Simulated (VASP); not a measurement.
# MgS (F-43m) in VASP: G0W0 quasiparticle levels with PBE

Aim: the G0W0 quasiparticle levels of MgS with PBE.

All numbers are computed with VASP 6.6.1; they aren't measurements. Logs are shortened: lines on timing, memory, paths and dates and some standing lists are left out, and cuts for length are marked.

### 1 The cell of the first run

The structure is cubic, space group F-43m (No. 216). The conventional cell has a = 5.710 Å, b = 5.710 Å, c = 5.710 Å, α = 90.00°, β = 90.00°, γ = 90.00°. Within 3.3 Å of Mg (site symmetry -43m) lie 4 S at 2.47 Å. S (site symmetry -43m) has 4 Mg at 2.47 Å within 3.3 Å.

### 2 G0W0 quasiparticle levels, PBE

Input file POSCAR:

```
MgS
1.0
    0.0000000000      2.8552202894      2.8552202894
    2.8552202894      0.0000000000      2.8552202894
    2.8552202894      2.8552202894      0.0000000000
Mg S
1 1
Direct
    0.0000000000      0.0000000000      0.0000000000
    0.7500000000      0.7500000000      0.7500000000
```

Input file INCAR.step1:

```
SYSTEM = MgS
PREC     = Accurate       ! precision mode
ENCUT    = 500            ! plane-wave cutoff, eV
EDIFF    = 1E-8           ! SCF threshold, eV
ISMEAR   = 0              ! smearing method
SIGMA    = 0.01           ! smearing width, eV
LREAL    = .FALSE.        ! projectors in reciprocal space
LASPH    = .TRUE.         ! aspherical terms in the spheres
NELM     = 60             ! most SCF steps
ALGO     = Normal         ! electronic algorithm
LWAVE    = .TRUE.         ! write WAVECAR
LCHARG   = .FALSE.        ! write CHGCAR
GGA      = PE             ! functional
```

Input file INCAR.step2:

```
SYSTEM = MgS
PREC     = Accurate       ! precision mode
ENCUT    = 500            ! plane-wave cutoff, eV
EDIFF    = 1E-8           ! SCF threshold, eV
ISMEAR   = 0              ! smearing method
SIGMA    = 0.01           ! smearing width, eV
LREAL    = .FALSE.        ! projectors in reciprocal space
LASPH    = .TRUE.         ! aspherical terms in the spheres
NELM     = 1              ! most SCF steps
ALGO     = Exact          ! electronic algorithm
LWAVE    = .TRUE.         ! write WAVECAR
LCHARG   = .FALSE.        ! write CHGCAR
GGA      = PE             ! functional
NBANDS   = 198            ! bands
LOPTICS  = .TRUE.         ! frequency-dependent dielectric function
ISTART   = 1
```

Input file INCAR.step3:

```
SYSTEM = MgS
PREC     = Accurate       ! precision mode
ENCUT    = 500            ! plane-wave cutoff, eV
EDIFF    = 1E-8           ! SCF threshold, eV
ISMEAR   = 0              ! smearing method
SIGMA    = 0.01           ! smearing width, eV
LREAL    = .FALSE.        ! projectors in reciprocal space
LASPH    = .TRUE.         ! aspherical terms in the spheres
ALGO     = EVGW0          ! electronic algorithm
LWAVE    = .FALSE.        ! write WAVECAR
LCHARG   = .FALSE.        ! write CHGCAR
GGA      = PE             ! functional
NELMGW   = 1            
NBANDS   = 198            ! bands
ENCUTGW  = 150.0          ! cutoff of the response function
NOMEGA   = 96             ! frequency points
PRECFOCK = Fast         
ISTART   = 1            
NBANDSGW = 12           
OMEGAMAX = 20
```

Input file KPOINTS:

```
Automatic mesh
0
G
  4 4 4
  0 0 0
```

Potentials or basis: VASP PAW PBE potentials, release 64 (Mg_GW, S_GW).

The run is started by

```
$ cat potpaw_PBE.64/Mg_GW/POTCAR potpaw_PBE.64/S_GW/POTCAR > POTCAR
$ cp INCAR.step1 INCAR
$ mpirun -np 1 vasp_std > vasp.out
$ cp INCAR.step2 INCAR
$ mpirun -np 1 vasp_std > vasp.out
$ cp INCAR.step3 INCAR
$ mpirun -np 1 vasp_std > vasp.out
```

OUTCAR:

```text
SYSTEM = MgS
   PREC = Accurate
   ENCUT = 500
   EDIFF = 1E-8
   ISMEAR = 0
   LREAL = .FALSE.
   LASPH = .TRUE.
   GGA = PE
   NELMGW = 1
   ENCUTGW = 150.0
   PRECFOCK = Fast
   ISTART = 1

 ion  position               nearest neighbor table
   1  0.000  0.000  0.000-   2 2.47   2 2.47   2 2.47   2 2.47
   2  0.750  0.750  0.750-   1 2.47   1 2.47   1 2.47   1 2.47

  LATTYP: Found a face centered cubic cell.
 ALAT       =     5.7104405788

  Lattice vectors:

 A1 = (   0.0000000000,   2.8552202894,   2.8552202894)
 A2 = (   2.8552202894,   0.0000000000,   2.8552202894)
 A3 = (   2.8552202894,   2.8552202894,   0.0000000000)

Analysis of symmetry for initial positions (statically):
=====================================================================
 Subroutine PRICEL returns:
 Original cell was already a primitive cell.

 Routine SETGRP: Setting up the symmetry group for a
 face centered cubic supercell.

 Subroutine GETGRP returns: Found 24 space group operations
 (whereof 24 operations were pure point group operations)
 out of a pool of 48 trial point group operations.

The static configuration has the point symmetry T_d .

Analysis of symmetry for dynamics (positions and initial velocities):
=====================================================================
 Subroutine PRICEL returns:
 Original cell was already a primitive cell.

 Routine SETGRP: Setting up the symmetry group for a
 face centered cubic supercell.

 Subroutine GETGRP returns: Found 24 space group operations
 (whereof 24 operations were pure point group operations)
 out of a pool of 48 trial point group operations.

The dynamic configuration has the point symmetry T_d .

 Subroutine INISYM returns: Found 24 space group operations
 (whereof 24 operations are pure point group operations),
 and found     1 'primitive' translations

----------------------------------------------------------------------------------------

[... 73 lines left out ...]
   ENCUT  =  500.0 eV  36.75 Ry    6.06 a.u.   7.36  7.36  7.36*2*pi/ulx,y,z
   NELM   =     60;   NELMIN=  2; NELMDL=  0     # of ELM steps
   EDIFF  = 0.1E-07   stopping-criterion for ELM
   LREAL  =      F    real-space projection
   EDIFFG = 0.1E-06   stopping-criterion for IOM
   NSW    =      0    number of steps for IOM
   IBRION =     -1    ionic relax: 0-MD 1-quasi-New 2-CG
   NFREE  =      0    steps in history (QN), initial steepest desc. (CG)
   ISIF   =      0    stress and relaxation
   ISYM   =      3    0-nonsym 1-usesym 2-fastsym
   POTIM  = 0.5000    time-step for ionic-motion
   TEBEG  =    0.0;   TEEND  =   0.0 temperature during run
   PSTRESS=    0.0 pullay stress
   NELECT =       8.0000    total number of electrons
   NUPDOWN=      -1.0000    fix difference up-down
   EMIN   =  10.00;   EMAX   =-10.00  energy-range for DOS
   EFERMI =   0.00;   METHOD = LEGACY
   ISMEAR =     0;   SIGMA  =   0.01  broadening in eV -4-tet -1-fermi 0-gaus
   EFERMI_NEDOS =   21; number of points for ismear=-14 and -15
   IALGO  =     38    algorithm
   IMIX   =      4    mixing-type and parameters
     AMIX     =   0.40;   BMIX     =  1.00
     AMIX_MAG =   1.60;   BMIX_MAG =  1.00
  volume/ion in A,a.u.               =      23.28       157.08
  Fermi-wavevector in a.u.,A,eV,Ry     =   0.910169  1.719969 11.271161  0.828407
  Thomas-Fermi vector in A             =   2.034299
   LORBIT       =      0    0 simple, 1 ext, 2 COOP (PROOUT), +10 PAW based schemes
   GGA     = PE    functional components
   LHFCALC =     T    Hartree Fock is set to
   PRECFOCK=fast      Normal, Fast or Accurate (Low or Medium for compatibility)
   ENCUT4O =  -1.0   cutoff for four orbital integrals eV
   NKREDX  =     1    reduce k-point grid by
   NKREDY  =     1    reduce k-point grid by
   NKREDZ  =     1    reduce k-point grid by
   AEXX    =    1.0000 exact exchange contribution
   HFSCREEN=    0.0000 screening length (either q_TF or 0.3 A-1)
   HFSCREENC=   0.0000 screening length for correlation (either q_TF or 0.3 A-1)
   ENCUTFOCK=  -1.0 apply spherical cutoff to Coloumb kernel
   IVDW    =     0    specifies the selected vdW correction
   LEPSILON=     F    determine dielectric tensor
   LRPA    =     F    only Hartree local field effects (RPA)
   LRPAFORCE           =     F    calculate RPA forces
   ENCUTGW             = 150.0    cutoff for response function in eV
   ENCUTGWSOFT         = 120.0    soft cutoff for Coulomb kernel in GW response function in eV
   ENCUTLF             =  -1.0    cutoff for local field effects
   NELMGW              =     1    number of iterations in solving QP/BSE equation
   NELMHF              =     1    number of iterations in the inner HF iteration
   NKREDLFX            =     1    NKREDLFY  =   1   NKREDLFZ  =   1
 non-spin polarized calculation
 Gauss-broadening in eV      SIGMA  =   0.01
  energy-cutoff  :      500.00
  volume of cell :       46.55
 maximum number of plane-waves:      1243
 NGX is ok and might be reduce to    30
   NGX = 15   NGY = 15   NGZ = 15
 maximum number of plane-waves:       202
 NGX is ok and might be reduce to    18

 QP shifts <psi_nk| G(iteration)W_0 |psi_nk>: iteration 1
 for sc-GW calculations column KS-energies equals QP-energies in previous step
 and V_xc(KS)=  KS-energies - (<T + V_ion + V_H > + <T+V_H+V_ion>^1  + <V_x>^1)

 k-point   1 :       0.0000    0.0000    0.0000
  band No.  KS-energies  QP-energies   sigma(KS)   V_xc(KS)     V^pw_x(r,r')   Z            occupation Imag(sigma)

      1     -10.2588     -11.1757     -14.1121     -12.8463     -20.8775       0.7244       2.0000       1.3361
      2       0.9278      -0.2921     -14.4783     -12.8764     -16.1310       0.7615       2.0000       0.0328
      3       0.9278      -0.2921     -14.4783     -12.8764     -16.1310       0.7615       2.0000       0.0328
      4       0.9278      -0.2921     -14.4783     -12.8764     -16.1310       0.7615       2.0000       0.0328
      5       4.2533       4.6872      -7.6792      -8.2200      -4.2820       0.8023       0.0000      -0.0565
      6       8.7772       9.5449      -7.7229      -8.7034      -3.7568       0.7831       0.0000      -0.0758
      7       8.7772       9.5449      -7.7229      -8.7034      -3.7568       0.7831       0.0000      -0.0758
      8       8.7772       9.5449      -7.7229      -8.7034      -3.7568       0.7831       0.0000      -0.0758
      9      11.6366      12.4597      -8.3257      -9.4011      -3.8782       0.7654       0.0000      -0.1263
     10      11.6366      12.4597      -8.3257      -9.4011      -3.8782       0.7654       0.0000      -0.1263
     11      14.4284      14.6969      -6.2646      -6.6210      -1.4024       0.7534       0.0000      -0.3134
     12      14.7068      14.8501      -6.5868      -6.7773      -1.5338       0.7522       0.0000      -0.4973
[... 100 lines left out ...]
      1      -9.3990     -10.1336     -14.7760     -13.6812     -21.3603       0.6710       2.0000       1.0316
      2      -1.3228      -2.6549     -12.8519     -11.0474     -15.0801       0.7382       2.0000       0.0600
      3      -0.8391      -2.2103     -13.0758     -11.2325     -15.1511       0.7439       2.0000       0.0518
      4      -0.3521      -1.6731     -13.1665     -11.4117     -15.0548       0.7528       2.0000       0.0424
      5       6.4373       6.8399      -7.5970      -8.1047      -4.0475       0.7930       0.0000      -0.0646
      6       8.6558       9.5634      -8.8735     -10.0507      -4.7898       0.7710       0.0000      -0.0809
      7       9.0668       9.6307      -7.9468      -8.6663      -4.0300       0.7838       0.0000      -0.0774
      8       9.3445       9.9158      -7.2592      -8.0008      -3.0363       0.7704       0.0000      -0.0949
      9      13.3002      13.8361      -8.1086      -8.8512      -2.8285       0.7216       0.0000      -0.2983
     10      14.4776      15.4488      -9.8175     -11.1337      -4.5127       0.7379       0.0000      -0.2999
     11      14.5114      14.8928      -8.0824      -8.5988      -2.8469       0.7387       0.0000      -0.3813
     12      15.6780      16.4871      -9.1946     -10.2665      -3.7683       0.7548       0.0000      -0.4767
```

OUTCAR.step1:

```text
SYSTEM = MgS
   PREC = Accurate
   ENCUT = 500
   EDIFF = 1E-8
   ISMEAR = 0
   LREAL = .FALSE.
   LASPH = .TRUE.
[... 290 lines left out ...]
      0.00000      0.00000      0.00000         0.000000      0.000000      0.000000
      4.28283      4.28283      4.28283        -0.000000     -0.000000     -0.000000
 -----------------------------------------------------------------------------------
    total drift:                                0.000000      0.000000      0.000000

  FREE ENERGIE OF THE ION-ELECTRON SYSTEM (eV)
  ---------------------------------------------------
  free  energy   TOTEN  =        -8.4622284626 eV

  energy  without entropy=       -8.4622284626  energy(sigma->0) =       -8.46222846
```

OUTCAR.step2:

```text
SYSTEM = MgS
   PREC = Accurate
   ENCUT = 500
   EDIFF = 1E-8
[... 690 lines left out ...]
  --------------------------------------------------------------------------------------------------------------
     0.00000     4.79374     4.79374     4.79374    -0.00000    -0.00000    -0.00000
     1.91956     5.27486     5.27486     5.27486    -0.00000    -0.00000    -0.00000
     3.83911     6.08150     6.08150     6.08150    -0.00000    -0.00000    -0.00000
     5.75867     7.46638     7.46638     7.46638    -0.00000    -0.00000     0.00000
     7.67823     2.50018     2.50018     2.50018     0.00000     0.00000     0.00000
     9.59779    -1.25847    -1.25847    -1.25847    -0.00000     0.00000     0.00000
[... 92 lines left out ...]
   188.11661     0.99320     0.99320     0.99320     0.00000     0.00000     0.00000
   190.03617     0.99334     0.99334     0.99334     0.00000     0.00000     0.00000
```

It took 3 min on 1 thread of Intel Xeon Platinum 8375C at 2.90GHz (Ice Lake), shared host; peak memory 0.54 GiB.

Results:

```yaml
Quasiparticle_gap: 4.98 eV
Least_direct_quasiparticle_gap: 4.98 eV
Band_gap_of_the_starting_levels_on_the_mesh: 3.33 eV
Least_direct_gap_of_the_starting_levels_on_the_mesh: 3.33 eV
```

Caveat: the k points lie up to 0.48 Å⁻¹ apart; bands, screening cutoff and mesh are small and nothing is extrapolated, so the quasiparticle values aren't converged.
